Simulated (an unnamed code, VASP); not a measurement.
**Ca: VASP beside the unnamed code**

INCAR

```
SYSTEM = Ca
  PREC = Accurate
  ENCUT = 520
  EDIFF = 1E-6
  ISMEAR = -1
  SIGMA = 0.05
  LREAL = .False.
  LASPH = .True.
  NELM = 100
  ALGO = Normal
  ISIF = 2
  LWAVE = .False.
  LCHARG = .False.
  GGA = CA
  NBANDS = 17
```

KPOINTS

```
regular mesh
0
Gamma
  12 12 6
  0 0 0
```

File POSCAR:

```
Ca
1.0
    2.9236044784      0.0000000000      0.0000000000
   -1.4618022392      2.5319157489      0.0000000000
    0.0000000000      0.0000000000      4.4449765278
Ca
2
Direct
    0.3333333333      0.6666666667      0.2500000000
    0.6666666667      0.3333333333      0.7500000000
```

Input for the unnamed code:

```yaml
crystal:
  lattice:
    - [2.9236044784, 0.0, 0.0]
    - [-1.4618022392, 2.5319157489, 0.0]
    - [0.0, 0.0, 4.4449765278]
  atoms:
    - { symbol: Ca, position: [0.3333333333, 0.6666666667, 0.25] }
    - { symbol: Ca, position: [0.6666666667, 0.3333333333, 0.75] }
kpoints:
  mp_grid: { grid: [12, 12, 6] }
  band_path:
    path:
      - [0.0, 0.0, 0.0]
      - [0.5, 0.0, 0.0]
      - [0.3333333333, 0.3333333333, 0.0]
      - [0.0, 0.0, 0.0]
      - [0.0, 0.0, 0.5]
      - [0.5, 0.0, 0.5]
      - [0.3333333333, 0.3333333333, 0.5]
      - [0.0, 0.0, 0.5]
      - [0.5, 0.0, 0.5]
    npoints: 8
scf:
  occupations: { method: fermi_dirac, width: 0.05 }
hamiltonian:
  xc: lda
  pseudopotentials: { kind: paw }
output:
  forces: true
  stress: true
  eigenvalues: true
  populations: true
  dos: { projected: true, de: 0.2, e_range: [-14, 8] }
```

Change from the starting cell: volume scaled by 0.43, PAW files.

Alike in both runs: task single point; functional LDA; k mesh 12 × 12 × 6; occupations fermi-dirac, width 0.05 eV; no spin polarisation.

|  | VASP | unnamed code |
| --- | --- | --- |
| version | VASP 6.6.1 | unnamed code |
| potentials or method | VASP PAW LDA potentials, release 64 (Ca_sv) | PAW with the unnamed code's default frozen-core files, scalar-relativistic |
| plane-wave cutoff (eV) | 520 | 420 |
| valence electrons in the cell | 20 | 20 |

|  | VASP | unnamed code | unnamed code less VASP |
| --- | --- | --- | --- |
| pressure (GPa) | 47.3 | 46.9 | -0.40 |
| traceless stress, the component that is largest in VASP (GPa) | 0.22 | 0.12 | -0.100 |

LDA's correlation is that of Perdew and Zunger in VASP and of Perdew and Wang (1992) in the unnamed code. Both programs put the cell under a high pressure, so it lies far from rest at this level.

Cost of the runs:

|  | VASP | unnamed code |
| --- | --- | --- |
| wall time | not given | 3.1 s |
| run on | 1 core | 1 thread |
| processor | Intel Xeon Platinum 8259CL (Skylake/Cascade Lake) | Arm Neoverse V1 |
| launch command | `mpirun -np 1 vasp_std > vasp.out` | `dft run input.yaml --threads 1 --pin off --max-ram 2048MiB --backend cpu --events-out ev --progress --plain --runs-dir out` |

Each time is that of a single run on a shared host, so it is rough. A run may also have computed things that aren't shown. The unnamed code was a development build.
